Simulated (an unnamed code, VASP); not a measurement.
## In2O3: VASP beside the unnamed code

INCAR

```
SYSTEM = In2O3
PREC = Accurate ; ENCUT = 600
EDIFF = 1E-6 ; ISMEAR = 0
SIGMA = 0.05 ; LREAL = .False.
LASPH = .True. ; NELM = 120
ALGO = Normal ; ISIF = 2
LWAVE = .False. ; LCHARG = .True.
GGA = PE ; LELF = .True.
LVHAR = .True. ; NBANDS = 55
GGA_COMPAT = .False.
```

The input KPOINTS:

```
Automatic mesh
0
Gamma
  6 6 6
  0 0 0
```

The input POSCAR:

```
In2O3
1.0
    2.6481500000      1.5289101154      5.0823666667
   -2.6481500000      1.5289101154      5.0823666667
    0.0000000000     -3.0578202307      5.0823666667
In O
4 6
Direct
    0.3572021370      0.3572021370      0.3572021370
    0.1427978630      0.1427978630      0.1427978630
    0.6427978630      0.6427978630      0.6427978630
    0.8572021370      0.8572021370      0.8572021370
    0.5465056545      0.9534943455      0.2500000000
    0.2500000000      0.5465056545      0.9534943455
    0.9534943455      0.2500000000      0.5465056545
    0.4534943455      0.0465056545      0.7500000000
    0.7500000000      0.4534943455      0.0465056545
    0.0465056545      0.7500000000      0.4534943455
```

Input for the unnamed code:

```yaml
crystal:
  lattice:
    - [2.64815, 1.5289101154, 5.0823666667]
    - [-2.64815, 1.5289101154, 5.0823666667]
    - [0.0, -3.0578202307, 5.0823666667]
  atoms:
    - { symbol: In, position: [0.357202137, 0.357202137, 0.357202137] }
    - { symbol: In, position: [0.142797863, 0.142797863, 0.142797863] }
    - { symbol: In, position: [0.642797863, 0.642797863, 0.642797863] }
    - { symbol: In, position: [0.857202137, 0.857202137, 0.857202137] }
    - { symbol: O, position: [0.5465056545, 0.9534943455, 0.25] }
    - { symbol: O, position: [0.25, 0.5465056545, 0.9534943455] }
    - { symbol: O, position: [0.9534943455, 0.25, 0.5465056545] }
    - { symbol: O, position: [0.4534943455, 0.0465056545, 0.75] }
    - { symbol: O, position: [0.75, 0.4534943455, 0.0465056545] }
    - { symbol: O, position: [0.0465056545, 0.75, 0.4534943455] }
basis:
  ecutwfc: 520.0
kpoints:
  mp_grid: { grid: [6, 6, 6] }
hamiltonian:
  xc: pbe
scf:
  occupations: { method: gaussian, width: 0.05 }
output:
  forces: true
  stress: true
  eigenvalues: true
```

Alike in both runs: task single point; functional PBE; k mesh 6 × 6 × 6; occupations gaussian, width 0.05 eV; no spin polarisation.

```csv
,VASP,unnamed code
version,VASP 6.6.1,unnamed code
potentials or method,"VASP PAW PBE potentials, release 64 (In_d, O)","scalar-relativistic, plane waves, PAW"
plane-wave cutoff (eV),600,520
valence electrons in the cell,88,88
```

|  | VASP | unnamed code | unnamed code less VASP |
| --- | --- | --- | --- |
| gap on the k mesh at the Fermi level (eV) | 1.26 | 1.27 | +0.009 |
| least direct gap on the mesh (eV) | 1.26 | 1.27 | +0.009 |
| pressure (GPa) | 14.9 | 14.5 | -0.46 |
| traceless stress, the component that is largest in VASP (GPa) | -11.50 | -11.35 | +0.147 |
| rms of the force components (eV/Å) | 0.260 | 0.247 | -0.0134 |

Atom by atom the forces differ by 0.015 eV/Å (rms over components). The functional is the same, so the differences come from potentials, cutoffs and numerics.

How long it took:

|  | VASP | unnamed code |
| --- | --- | --- |
| wall time | not given | 6.6 s |
| run on | 1 core | 2 threads |
| processor | virtual AMD Turin | Intel Xeon Platinum 8375C (Ice Lake) |
| launch command | `mpirun -np 1 vasp_std > vasp.out` | `dft run input.yaml --threads 2 --pin off --max-ram 4096MiB --backend cpu --events-out ev --progress --plain --runs-dir out` |

Each time is that of a single run on a shared host, so it is rough. A run may also have computed things that aren't shown. The unnamed code was a development build.
